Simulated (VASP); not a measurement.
# MgS (Fm-3m) in VASP: further runs, part 2 of 2

VASP 6.6.1. The steps go on from the part before.

### Step 3. Single point, LDA

INCAR

```
SYSTEM = MgS
  ALGO = Normal
  EDIFF = 1E-6
  ENCUT = 600
  GGA_COMPAT = .False.
  ISIF = 2
  ISMEAR = 0
  LASPH = .True.
  LCHARG = .False.
  LREAL = .False.
  LWAVE = .False.
  NBANDS = 11
  NELM = 120
  PREC = Accurate
  SIGMA = 0.02
```

KPOINTS

```
k-points
0
Gamma
  6 6 6
  0 0 0
```

POSCAR

```
MgS
1.0
    0.0000000000      2.5651887087      2.5651887087
    2.5651887087      0.0000000000      2.5651887087
    2.5651887087      2.5651887087      0.0000000000
Mg S
1 1
Direct
    0.0000000000      0.0000000000      0.0000000000
    0.5000000000      0.5000000000      0.5000000000
```

Potentials or basis: VASP PAW LDA potentials, release 64 (Mg, S).

On the command line:

```sh
> cat potpaw_LDA.64/Mg/POTCAR potpaw_LDA.64/S/POTCAR > POTCAR
> mpirun -np 1 vasp_std > vasp.out
```

OUTCAR:

```text
SYSTEM = MgS
   EDIFF = 1E-6
   ENCUT = 600
   ISIF = 2
   ISMEAR = 0
   LASPH = .True.
   LREAL = .False.
   NELM = 120
   PREC = Accurate

 ion  position               nearest neighbor table
   1  0.000  0.000  0.000-   2 2.57   2 2.57   2 2.57   2 2.57   2 2.57   2 2.57
   2  0.500  0.500  0.500-   1 2.57   1 2.57   1 2.57   1 2.57   1 2.57   1 2.57

  LATTYP: Found a face centered cubic cell.
 ALAT       =     5.1303774174

  Lattice vectors:

 A1 = (   0.0000000000,   2.5651887087,   2.5651887087)
 A2 = (   2.5651887087,   0.0000000000,   2.5651887087)
 A3 = (   2.5651887087,   2.5651887087,   0.0000000000)

Analysis of symmetry for initial positions (statically):
=====================================================================
 Subroutine PRICEL returns:
 Original cell was already a primitive cell.

 Routine SETGRP: Setting up the symmetry group for a
 face centered cubic supercell.

 Subroutine GETGRP returns: Found 48 space group operations
 (whereof 48 operations were pure point group operations)
 out of a pool of 48 trial point group operations.

The static configuration has the point symmetry O_h .

Analysis of symmetry for dynamics (positions and initial velocities):
=====================================================================
 Subroutine PRICEL returns:
 Original cell was already a primitive cell.

 Routine SETGRP: Setting up the symmetry group for a
 face centered cubic supercell.

 Subroutine GETGRP returns: Found 48 space group operations
 (whereof 48 operations were pure point group operations)
 out of a pool of 48 trial point group operations.

The dynamic configuration has the point symmetry O_h .

 Subroutine INISYM returns: Found 48 space group operations
 (whereof 48 operations are pure point group operations),
 and found     1 'primitive' translations

----------------------------------------------------------------------------------------

                                     Primitive cell

  volume of cell :      33.7589

  direct lattice vectors                    reciprocal lattice vectors
     0.000000000  2.565188709  2.565188709    -0.194917434  0.194917434  0.194917434
     2.565188709  0.000000000  2.565188709     0.194917434 -0.194917434  0.194917434
     2.565188709  2.565188709  0.000000000     0.194917434  0.194917434 -0.194917434

  length of vectors
     3.627724662  3.627724662  3.627724662     0.337606898  0.337606898  0.337606898

  position of ions in fractional coordinates (direct lattice)
     0.000000000  0.000000000  0.000000000
     0.500000000  0.500000000  0.500000000

  ion indices of the primitive-cell ions
   primitive index   ion index
                 1           1
                 2           2

----------------------------------------------------------------------------------------

 KPOINTS: k-points

Automatic generation of k-mesh.
 Grid dimensions read from file:
 generate k-points for:    6    6    6

 Generating k-lattice:

  Cartesian coordinates                     Fractional coordinates (reciprocal lattice)
    -0.032486239  0.032486239  0.032486239     0.166666667  0.000000000  0.000000000
     0.032486239 -0.032486239  0.032486239     0.000000000  0.166666667  0.000000000
     0.032486239  0.032486239 -0.032486239     0.000000000  0.000000000  0.166666667

  Length of vectors
     0.056267816  0.056267816  0.056267816

  Shift w.r.t. Gamma in fractional coordinates (k-lattice)
     0.000000000  0.000000000  0.000000000

 Subroutine IBZKPT returns following result:
 ===========================================

 Found     16 irreducible k-points:

 Following reciprocal coordinates:
            Coordinates               Weight
  0.000000  0.000000  0.000000      1.000000
  0.166667  0.000000  0.000000      8.000000
  0.333333  0.000000  0.000000      8.000000
  0.500000  0.000000  0.000000      4.000000
  0.166667  0.166667  0.000000      6.000000
  0.333333  0.166667  0.000000     24.000000
[... 8 lines left out ...]
 -0.333333  0.333333  0.166667     24.000000
 -0.333333  0.500000  0.166667     12.000000
   k-points           NKPTS =     16   k-points in BZ     NKDIM =     16   number of bands    NBANDS=     11
   number of dos      NEDOS =    301   number of ions     NIONS =      2
   total plane-waves  NPLWV =  27000
   dimension x,y,z NGX =    30 NGY =   30 NGZ =   30
   dimension x,y,z NGXF=    60 NGYF=   60 NGZF=   60
   ions per type =               1   1
   NGX,Y,Z   is equivalent  to a cutoff of  13.75, 13.75, 13.75 a.u.
   NGXF,Y,Z  is equivalent  to a cutoff of  27.50, 27.50, 27.50 a.u.
 SYSTEM =  MgS
   PREC   = accura    normal or accurate (medium, high low for compatibility)
   ISTART =      0    job   : 0-new  1-cont  2-samecut
   ICHARG =      2    charge: 1-file 2-atom 10-const
   ISPIN  =      1    spin polarized calculation?
   LNONCOLLINEAR =      F non collinear calculations
   LSORBIT =      F    spin-orbit coupling
   LASPH  =      T    aspherical Exc in radial PAW
   ENCUT  =  600.0 eV  44.10 Ry    6.64 a.u.   7.25  7.25  7.25*2*pi/ulx,y,z
   NELM   =    120;   NELMIN=  2; NELMDL= -5     # of ELM steps
   EDIFF  = 0.1E-05   stopping-criterion for ELM
   LREAL  =      F    real-space projection
   EDIFFG = 0.1E-04   stopping-criterion for IOM
   NSW    =      0    number of steps for IOM
   IBRION =     -1    ionic relax: 0-MD 1-quasi-New 2-CG
   NFREE  =      0    steps in history (QN), initial steepest desc. (CG)
   ISIF   =      2    stress and relaxation
   ISYM   =      2    0-nonsym 1-usesym 2-fastsym
   POTIM  = 0.5000    time-step for ionic-motion
   TEBEG  =    0.0;   TEEND  =   0.0 temperature during run
   PSTRESS=    0.0 pullay stress
   NELECT =       8.0000    total number of electrons
   NUPDOWN=      -1.0000    fix difference up-down
   EMIN   =  10.00;   EMAX   =-10.00  energy-range for DOS
   EFERMI =   0.00;   METHOD = LEGACY
   ISMEAR =     0;   SIGMA  =   0.02  broadening in eV -4-tet -1-fermi 0-gaus
   EFERMI_NEDOS =   21; number of points for ismear=-14 and -15
   IALGO  =     38    algorithm
   IMIX   =      4    mixing-type and parameters
     AMIX     =   0.40;   BMIX     =  1.00
     AMIX_MAG =   1.60;   BMIX_MAG =  1.00
  volume/ion in A,a.u.               =      16.88       113.91
  Fermi-wavevector in a.u.,A,eV,Ry     =   1.013076  1.914437 13.963981  1.026324
  Thomas-Fermi vector in A             =   2.146224
   LORBIT       =      0    0 simple, 1 ext, 2 COOP (PROOUT), +10 PAW based schemes
   GGA     = CA    functional components
   LHFCALC =     F    Hartree Fock is set to
   AEXX    =    0.0000 exact exchange contribution
   IVDW    =     0    specifies the selected vdW correction
   LEPSILON=     F    determine dielectric tensor
   LRPA    =     F    only Hartree local field effects (RPA)
 non-spin polarized calculation
 Gauss-broadening in eV      SIGMA  =   0.02
  energy-cutoff  :      600.00
  volume of cell :       33.76
 maximum number of plane-waves:      1158
 NGX is ok and might be reduce to    30

 number of electron       8.0000001 magnetization

 Free energy of the ion-electron system (eV)
  ---------------------------------------------------
  ext. energy  EPLUGINS =         0.00000000
  ---------------------------------------------------
  free energy    TOTEN  =        -9.58903339 eV

  energy without entropy =       -9.58903339  energy(sigma->0) =       -9.58903339

 E-fermi :   4.0934     XC(G=0): -10.1627

 val. band max:        3.9732785395   @ k =   0.0000   0.0000   0.0000
 cond. band min:       6.6181777999   @ k =   0.5000   0.5000   0.0000
 fundamental gap:      2.6448992604
 Fermi energy:         4.0933946762

 k-point     1 :       0.0000    0.0000    0.0000
  band No.  band energies     occupation
      1      -8.9168      2.00000
      2       3.9733      2.00000
      3       3.9733      2.00000
      4       3.9733      2.00000
      5       7.8050      0.00000
      6      11.7779      0.00000
      7      11.7779      0.00000
      8      11.7779      0.00000
      9      14.2802      0.00000
     10      14.2802      0.00000
     11      16.4228      0.00000
[... 197 lines left out ...]
 k-point    16 :      -0.3333    0.5000    0.1667
  band No.  band energies     occupation
      1      -7.0169      2.00000
      2      -0.0441      2.00000
      3       1.1944      2.00000
      4       1.5911      2.00000
      5       8.3312      0.00000
      6      10.0388      0.00000
      7      13.1394      0.00000
      8      13.8257      0.00000
      9      17.9261      0.00000
     10      19.1602      0.00000
     11      19.6364      0.00000

------------------------ aborting loop because EDIFF is reached ----------------------------------------

  FORCE on cell =-STRESS in cart. coord.  units (eV):
  Direction    XX          YY          ZZ          XY          YZ          ZX
  --------------------------------------------------------------------------------------
  -------------------------------------------------------------------------------------
  Total       -0.1255593     -0.1255593     -0.1255593      0.0000000      0.0000000     -0.0000000
  in kB       -5.9589757     -5.9589757     -5.9589757      0.0000000      0.0000000     -0.0000000
  external PRESSURE =      -5.9589757 kB  Pullay stress =       0.0000000 kB

 VOLUME and BASIS-vectors are now :
 -----------------------------------------------------------------------------
  energy-cutoff  :      600.00
  volume of cell :       33.76
      direct lattice vectors                 reciprocal lattice vectors
     0.000000000  2.565188709  2.565188709    -0.194917434  0.194917434  0.194917434
     2.565188709  0.000000000  2.565188709     0.194917434 -0.194917434  0.194917434
     2.565188709  2.565188709  0.000000000     0.194917434  0.194917434 -0.194917434

 POSITION                                       TOTAL-FORCE (eV/Angst)
 -----------------------------------------------------------------------------------
      0.00000      0.00000      0.00000         0.000000      0.000000     -0.000000
      2.56519      2.56519      2.56519        -0.000000     -0.000000      0.000000
 -----------------------------------------------------------------------------------
    total drift:                               -0.000000     -0.000000      0.000000

  FREE ENERGIE OF THE ION-ELECTRON SYSTEM (eV)
  ---------------------------------------------------
  free  energy   TOTEN  =        -9.5890333870 eV

  energy  without entropy=       -9.5890333870  energy(sigma->0) =       -9.58903339
```

OSZICAR:

```text
N       E                     dE             d eps       ncg     rms          rms(c)
DAV:   1     0.257706018444E+02    0.25771E+02   -0.41304E+03   368   0.683E+02
DAV:   2    -0.819918180219E+01   -0.33970E+02   -0.32477E+02   455   0.112E+02
DAV:   3    -0.100036803370E+02   -0.18045E+01   -0.18007E+01   445   0.263E+01
DAV:   4    -0.100148966299E+02   -0.11216E-01   -0.11216E-01   447   0.249E+00
DAV:   5    -0.100149668578E+02   -0.70228E-04   -0.70227E-04   437   0.187E-01    0.460E+00
DAV:   6    -0.964306216903E+01    0.37190E+00   -0.78740E-01   385   0.348E+00    0.355E+00
DAV:   7    -0.959409401792E+01    0.48968E-01   -0.19019E-01   417   0.183E+00    0.219E+00
DAV:   8    -0.958938277779E+01    0.47112E-02   -0.11307E-02   379   0.589E-01    0.857E-01
DAV:   9    -0.958906138024E+01    0.32140E-03   -0.58069E-04   412   0.126E-01    0.373E-01
DAV:  10    -0.958903900432E+01    0.22376E-04   -0.55685E-05   417   0.363E-02    0.147E-01
DAV:  11    -0.958903334353E+01    0.56608E-05   -0.27982E-05   394   0.230E-02    0.170E-02
DAV:  12    -0.958903338700E+01   -0.43478E-07   -0.29418E-07   224   0.386E-03
   1 F= -.95890334E+01 E0= -.95890334E+01  d E =-.339010E-19
```

stdout:

```text
POSCAR found type information on POSCAR MgS
 POSCAR found :  2 types and       2 ions
 scaLAPACK will be used
 LDA part: xc-table for (Slater(with rela. corr.)+CA(PZ))
 , standard interpolation
 POSCAR, INCAR and KPOINTS ok, starting setup
 FFT: planning ... GRIDC
 FFT: planning ... GRID_SOFT
 FFT: planning ... GRID
 WAVECAR not read
 entering main loop
```

Wall time 6.4 s (1 thread of Intel Xeon 8481C, shared host); peak memory 0.15 GiB.

What came out:

* Free energy: -9.5890 eV
* Pressure: -0.6 GPa
* Band gap on the k mesh: 2.64 eV (least direct gap 3.83 eV)

Levels at points of the mesh, in eV from the valence-band top:
| k point | band 2 | band 3 | band 4 | band 5 | band 6 | band 7 |
| --- | --- | --- | --- | --- | --- | --- |
| (0.00, 0.00, 0.00) | 0.00 | 0.00 | 0.00 | 3.83 | 7.80 | 7.80 |
| (0.50, 0.00, 0.00) | -5.14 | -0.64 | -0.64 | 4.44 | 6.79 | 6.79 |
| (0.50, 0.50, 0.00) | -4.48 | -1.81 | -1.81 | 2.64 | 4.12 | 12.21 |

A k mesh can miss the band edges.

### Step 4. Relaxation of cell and atoms, LDA

This run uses another cell than the first one, of 17.58 Å³/atom.

INCAR

```
ALGO = Normal
EDIFF = 1E-7
EDIFFG = -0.002
ENCUT = 600
GGA_COMPAT = False
IBRION = 2
ISIF = 3
ISMEAR = 0
LASPH = True
LCHARG = False
LREAL = False
LWAVE = False
NELM = 120
NELMIN = 4
NSW = 100
PREC = Accurate
SIGMA = 0.02
```

KPOINTS

```
k-points
0
Gamma
  6 6 6
```

POSCAR

```
MgS
1.0
    0.0000000000      2.6000000000      2.6000000000
    2.6000000000      0.0000000000      2.6000000000
    2.6000000000      2.6000000000      0.0000000000
Mg S
1 1
Direct
    0.0000000000      0.0000000000      0.0000000000
    0.5000000000      0.5000000000      0.5000000000
```

On the command line:

```sh
> cat potpaw_LDA.64/Mg/POTCAR potpaw_LDA.64/S/POTCAR > POTCAR
> mpirun -np 1 vasp_std > vasp.out
```

It took 10 s on 1 thread of Intel Xeon 8481C, shared host; peak memory 0.15 GiB.

It converged, with:

- Free energy: -9.5895 eV
- Relaxed volume: 16.76 Å³/atom
- Relaxed cell: a = 3.619 Å, b = 3.619 Å, c = 3.619 Å, α = 60.00°, β = 60.00°, γ = 60.00°
- Space group after relaxing (to 0.1 Å): Fm-3m (No. 225)
- Energy gained by relaxing: 9.7 meV/atom
- Ionic steps: 3
- Pressure after relaxing: 0.0 GPa
- Band gap on the k mesh: 2.66 eV (least direct gap 3.89 eV)

The path:
```csv
step,energy change (eV),largest force (eV/Å),pressure (GPa),volume (Å³)
1,0.0000,0.0000,-3.66,35.15
2,-0.0182,0.0000,0.99,33.15
3,-0.0193,0.0000,0.00,33.52
```

Final structure:
```cif
data_structure
_symmetry_space_group_name_H-M 'P 1'
_symmetry_Int_Tables_number 1
_cell_length_a 3.6193
_cell_length_b 3.6193
_cell_length_c 3.6193
_cell_angle_alpha 60.000
_cell_angle_beta 60.000
_cell_angle_gamma 60.000
_cell_volume 33.52
loop_
_atom_site_label
_atom_site_type_symbol
_atom_site_fract_x
_atom_site_fract_y
_atom_site_fract_z
_atom_site_occupancy
Mg1 Mg 0.00000 0.00000 0.00000 1
S1 S 0.50000 0.50000 0.50000 1
```

Levels at points of the mesh, in eV from the valence-band top:
```csv
k point,band 1,band 2,band 3,band 4,band 5,band 6,band 7,band 8
"(0.00, 0.00, 0.00)",-12.93,0.00,0.00,0.00,3.89,7.80,7.80,7.80
"(0.50, 0.00, 0.00)",-11.47,-5.18,-0.65,-0.65,4.45,6.80,6.80,10.37
"(0.50, 0.50, 0.00)",-11.05,-4.52,-1.82,-1.82,2.66,4.09,12.28,12.89
```

### Step 5. Overview

| task | cell | smearing | gap on the mesh (eV) | pressure (GPa) |
| --- | --- | --- | --- | --- |
| single point | a = 3.628 Å, angles 60.0°, 2 atoms | gaussian 0.01 eV | 2.64 | -0.6 |
| single point | a = 3.628 Å, angles 60.0°, 2 atoms | gaussian 0.02 eV | 2.64 | -0.6 |
| relaxation of cell and atoms | relaxed from a = 3.677 Å, angles 60.0°, 2 atoms | gaussian 0.02 eV | 2.66 | 0.0 |

Alike in all rows: level LDA; potentials or basis VASP PAW LDA potentials, release 64 (Mg, S); no spin polarisation; k mesh 6 × 6 × 6; cutoff (eV) 600.

Total energies depend on the potentials used, so only differences within one code and one set of settings carry meaning.
